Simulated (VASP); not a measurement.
# Sc4SiS2 (R-3m) in VASP: single point with PBE

Aim: the single point of Sc4SiS2 with PBE.

Program: VASP 6.6.1. These are calculated values, not measurements. Logs are shortened: lines on timing, memory, paths and dates and some standing lists are left out, and cuts for length are marked.

## (1) The cell of the first run

The structure is trigonal, space group R-3m (No. 166). Conventional cell: a = 6.891 Å, b = 6.891 Å, c = 12.041 Å, α = 90.00°, β = 90.00°, γ = 120.00°. Sc (site symmetry 2/m) has 2 S at 2.53 Å and 2 Si at 2.83 Å within 3.3 Å. Sc (site symmetry -3m) has 2 S at 2.45 Å within 3.2 Å. Within 3.7 Å of Si (site symmetry -3m) lie 6 Sc at 2.83 Å and 2 S at 3.57 Å. S (site symmetry 3m) has 4 Sc at 2.45 to 2.53 Å within 3.2 Å.

The cell was generated, and may not be a known phase.

## (2) Single point, PBE

The input, INCAR:

```
ALGO = Normal ; EDIFF = 1E-6
ENCUT = 500 ; GGA = PE
GGA_COMPAT = F ; ISIF = 2
ISMEAR = 0 ; LASPH = T
LCHARG = F ; LREAL = F
LWAVE = F ; NBANDS = 39
NELM = 120 ; PREC = Accurate
SIGMA = 0.2
```

The input, KPOINTS:

```
k-points
0
Gamma
  3 3 3
```

The input, POSCAR:

```
Sc4SiS2
1.0
    3.4457121613      1.9893828439      4.0137153396
   -3.4457121613      1.9893828439      4.0137153396
    0.0000000000     -3.9787656878      4.0137153396
Sc Si S
4 1 2
Direct
    0.5000000000      0.5000000000      0.0000000000
    0.0000000000      0.5000000000      0.5000000000
    0.5000000000      0.0000000000      0.5000000000
    0.0000000000      0.0000000000      0.0000000000
    0.5000000000      0.5000000000      0.5000000000
    0.2031504313      0.2031504313      0.2031504313
    0.7968495687      0.7968495687      0.7968495687
```

Potentials or basis: VASP PAW PBE potentials, release 64 (Sc_sv, Si, S).

Started as:

```bash
$ cat potpaw_PBE.64/Sc_sv/POTCAR potpaw_PBE.64/Si/POTCAR potpaw_PBE.64/S/POTCAR > POTCAR
$ mpirun -np 1 vasp_std > vasp.out
```

OUTCAR:

```text
EDIFF = 1E-6
   ENCUT = 500
   GGA = PE
   ISIF = 2
   ISMEAR = 0
   LASPH = T
   LREAL = F
   NELM = 120
   PREC = Accurate

 ion  position               nearest neighbor table
   1  0.500  0.500  0.000-   6 2.53   7 2.53   5 2.83   5 2.83
   2  0.000  0.500  0.500-   6 2.53   7 2.53   5 2.83   5 2.83
   3  0.500  0.000  0.500-   6 2.53   7 2.53   5 2.83   5 2.83
   4  0.000  0.000  0.000-   6 2.45   7 2.45
   5  0.500  0.500  0.500-   2 2.83   3 2.83   3 2.83   2 2.83   1 2.83   1 2.83
   6  0.203  0.203  0.203-   4 2.45   3 2.53   2 2.53   1 2.53
   7  0.797  0.797  0.797-   4 2.45   3 2.53   2 2.53   1 2.53

  LATTYP: Found a trigonal (rhomboedric) cell.
 ALAT       =     5.6515915657
 COS(alpha) =     0.2565590991

  Lattice vectors:

 A1 = (   3.4457121613,   1.9893828439,   4.0137153396)
 A2 = (  -3.4457121613,   1.9893828439,   4.0137153396)
 A3 = (   0.0000000000,  -3.9787656878,   4.0137153396)

Analysis of symmetry for initial positions (statically):
=====================================================================
 Subroutine PRICEL returns:
 Original cell was already a primitive cell.

 Routine SETGRP: Setting up the symmetry group for a
 trigonal (rhombohedral) supercell.

 Subroutine GETGRP returns: Found 12 space group operations
 (whereof 12 operations were pure point group operations)
 out of a pool of 12 trial point group operations.

The static configuration has the point symmetry D_3d.

Analysis of symmetry for dynamics (positions and initial velocities):
=====================================================================
 Subroutine PRICEL returns:
 Original cell was already a primitive cell.

 Routine SETGRP: Setting up the symmetry group for a
 trigonal (rhombohedral) supercell.

 Subroutine GETGRP returns: Found 12 space group operations
 (whereof 12 operations were pure point group operations)
 out of a pool of 12 trial point group operations.

The dynamic configuration has the point symmetry D_3d.

 Subroutine INISYM returns: Found 12 space group operations
 (whereof 12 operations are pure point group operations),
 and found     1 'primitive' translations

----------------------------------------------------------------------------------------

[... 84 lines left out ...]
   LREAL  =      F    real-space projection
   EDIFFG = 0.1E-04   stopping-criterion for IOM
   NSW    =      0    number of steps for IOM
   IBRION =     -1    ionic relax: 0-MD 1-quasi-New 2-CG
   NFREE  =      0    steps in history (QN), initial steepest desc. (CG)
   ISIF   =      2    stress and relaxation
   ISYM   =      2    0-nonsym 1-usesym 2-fastsym
   POTIM  = 0.5000    time-step for ionic-motion
   TEBEG  =    0.0;   TEEND  =   0.0 temperature during run
   PSTRESS=    0.0 pullay stress
   NELECT =      60.0000    total number of electrons
   NUPDOWN=      -1.0000    fix difference up-down
   EMIN   =  10.00;   EMAX   =-10.00  energy-range for DOS
   EFERMI =   0.00;   METHOD = LEGACY
   ISMEAR =     0;   SIGMA  =   0.20  broadening in eV -4-tet -1-fermi 0-gaus
   EFERMI_NEDOS =   21; number of points for ismear=-14 and -15
   IALGO  =     38    algorithm
   IMIX   =      4    mixing-type and parameters
     AMIX     =   0.40;   BMIX     =  1.00
     AMIX_MAG =   1.60;   BMIX_MAG =  1.00
  volume/ion in A,a.u.               =      23.58       159.15
  Fermi-wavevector in a.u.,A,eV,Ry     =   1.168316  2.207796 18.571427  1.364961
  Thomas-Fermi vector in A             =   2.304804
   LORBIT       =      0    0 simple, 1 ext, 2 COOP (PROOUT), +10 PAW based schemes
   GGA     = PE    functional components
   LHFCALC =     F    Hartree Fock is set to
   AEXX    =    0.0000 exact exchange contribution
   IVDW    =     0    specifies the selected vdW correction
   LEPSILON=     F    determine dielectric tensor
   LRPA    =     F    only Hartree local field effects (RPA)
 non-spin polarized calculation
 Gauss-broadening in eV      SIGMA  =   0.20
  energy-cutoff  :      500.00
  volume of cell :      165.08
 maximum number of plane-waves:      4205
 NGX is ok and might be reduce to    42

 number of electron      60.0000000 magnetization

 Free energy of the ion-electron system (eV)
  ---------------------------------------------------
  ext. energy  EPLUGINS =         0.00000000
  ---------------------------------------------------
  free energy    TOTEN  =       -44.26934394 eV

  energy without entropy =      -44.11235218  energy(sigma->0) =      -44.19084806

 E-fermi :   4.1566     XC(G=0):  -9.4858

 val. band max:        4.1030586060   @ k =   0.3333  -0.0000  -0.0000
 cond. band min:       4.2340957692   @ k =  -0.3333   0.3333   0.0000
 fundamental gap:      0.1310371632
 Fermi energy:         4.1565910421

 k-point     1 :       0.0000    0.0000    0.0000
  band No.  band energies     occupation
      1     -46.0242      2.00000
      2     -45.6482      2.00000
      3     -45.6319      2.00000
      4     -45.6319      2.00000
      5     -24.7163      2.00000
      6     -24.7163      2.00000
[... 241 lines left out ...]
     38       5.9108      0.00000
     39       6.1193      0.00000

------------------------ aborting loop because EDIFF is reached ----------------------------------------

  FORCE on cell =-STRESS in cart. coord.  units (eV):
  Direction    XX          YY          ZZ          XY          YZ          ZX
  --------------------------------------------------------------------------------------
  -------------------------------------------------------------------------------------
  Total        0.0142314      0.0142314      0.0340914      0.0000000      0.0000000      0.0000000
  in kB        0.1381223      0.1381223      0.3308721      0.0000000      0.0000000      0.0000000
  external PRESSURE =       0.2023722 kB  Pullay stress =       0.0000000 kB

 VOLUME and BASIS-vectors are now :
 -----------------------------------------------------------------------------
  energy-cutoff  :      500.00
  volume of cell :      165.08
      direct lattice vectors                 reciprocal lattice vectors
     3.445712161  1.989382844  4.013715340     0.145107884  0.083778076  0.083048573
    -3.445712161  1.989382844  4.013715340    -0.145107884  0.083778076  0.083048573
     0.000000000 -3.978765688  4.013715340     0.000000000 -0.167556152  0.083048573

 POSITION                                       TOTAL-FORCE (eV/Angst)
 -----------------------------------------------------------------------------------
      0.00000      1.98938      4.01372        -0.000000     -0.000000     -0.000000
     -1.72286     -0.99469      4.01372         0.000000     -0.000000     -0.000000
      1.72286     -0.99469      4.01372         0.000000     -0.000000      0.000000
      0.00000      0.00000      0.00000         0.000000     -0.000000      0.000000
      0.00000      0.00000      6.02057         0.000000     -0.000000      0.000000
      0.00000      0.00000      2.44616         0.000000      0.000000      0.030166
      0.00000      0.00000      9.59498         0.000000      0.000000     -0.030166
 -----------------------------------------------------------------------------------
    total drift:                                0.000000     -0.000000     -0.000000

  FREE ENERGIE OF THE ION-ELECTRON SYSTEM (eV)
  ---------------------------------------------------
  free  energy   TOTEN  =       -44.2693439390 eV

  energy  without entropy=      -44.1123521829  energy(sigma->0) =      -44.19084806
```

Run time: 68 s. Hardware: 1 thread of Intel Xeon (Emerald Rapids), shared host; peak memory 0.26 GiB.

What came out:

| Quantity | Value |
| --- | --- |
| Free energy | -44.2693 eV |
| Pressure | 0.0 GPa |
| Largest force | 0.030 eV/Å |
| Band gap on the k mesh | zero (bands 30 and 31 overlap by 0.39 eV) |

Forces on the atoms (eV/Å):
```
Sc   0.000  0.000  0.000
Sc   0.000  0.000  0.000
Sc   0.000  0.000  0.000
Sc   0.000  0.000  0.000
Si   0.000  0.000  0.000
S    0.000  0.000  0.030
S    0.000  0.000 -0.030
```

Caveat: the k points lie up to 0.39 Å⁻¹ apart.

The gap in the log of VASP goes by the Fermi energy; the results here count the filled bands.